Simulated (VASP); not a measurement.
Set up this calculation in VASP 6.6.1, as the native input.

- Task: single point
- Functional: PBEsol
- Potentials or basis: VASP PAW PBE potentials, release 64 (Ac, I)
- Cutoff: 520 eV
- k mesh: 8 × 8 × 8
- Occupations: gaussian, width 0.05 eV
- Spin: no spin polarisation
- Dipole correction: no
- Further INCAR settings: ALGO = Fast; EDIFF = 1e-06; NBANDS = 20

The structure of AcI2 lies in POSCAR:

```
AcI2
1.0
    0.0000000000      3.9357511127      3.9357511127
    3.9357511127      0.0000000000      3.9357511127
    3.9357511127      3.9357511127      0.0000000000
Ac I
1 2
Direct
    0.0000000000      0.0000000000      0.0000000000
    0.2500000000      0.2500000000      0.2500000000
    0.7500000000      0.7500000000      0.7500000000
```

These files were run (other wordings do the same):

INCAR

```
SYSTEM = AcI2
PREC     = Accurate       ! precision mode
ENCUT    = 520            ! plane-wave cutoff, eV
EDIFF    = 1E-6           ! SCF threshold, eV
ISMEAR   = 0              ! smearing method
SIGMA    = 0.05           ! smearing width, eV
LREAL    = .False.        ! projectors in reciprocal space
LASPH    = .True.         ! aspherical terms in the spheres
NELM     = 100            ! most SCF steps
ALGO     = Fast           ! electronic algorithm
ISIF     = 2              ! what is computed and relaxed
LWAVE    = .False.        ! write WAVECAR
LCHARG   = .True.         ! write CHGCAR
GGA      = PS             ! functional
LELF     = .True.         ! ELF
LVHAR    = .True.       
NBANDS   = 20             ! bands
```

KPOINTS

```
Automatic mesh
0
Gamma
  8 8 8
  0 0 0
```

Potentials or basis: VASP PAW PBE potentials, release 64 (Ac, I).

Launch:

```sh
$ cat potpaw_PBE.64/Ac/POTCAR potpaw_PBE.64/I/POTCAR > POTCAR
$ mpirun -np 1 vasp_std > vasp.out
```

It gave:

The pressure is -0.1 GPa and the band gap on the k mesh is zero (an odd number of electrons rules out a gap without spin polarisation).

Caveat: the PAW data sets were made with another functional, which shifts forces and pressure a little; spin-orbit coupling is left out, which moves the levels of the heavy elements; an odd number of electrons without spin polarisation forces a metal; a magnetic or distorted state may lie lower.

Wall time 110 s on 1 thread of Intel(R) Xeon(R) Platinum 8488C (Sapphire Rapids), on a shared host, peak memory 0.31 GiB.
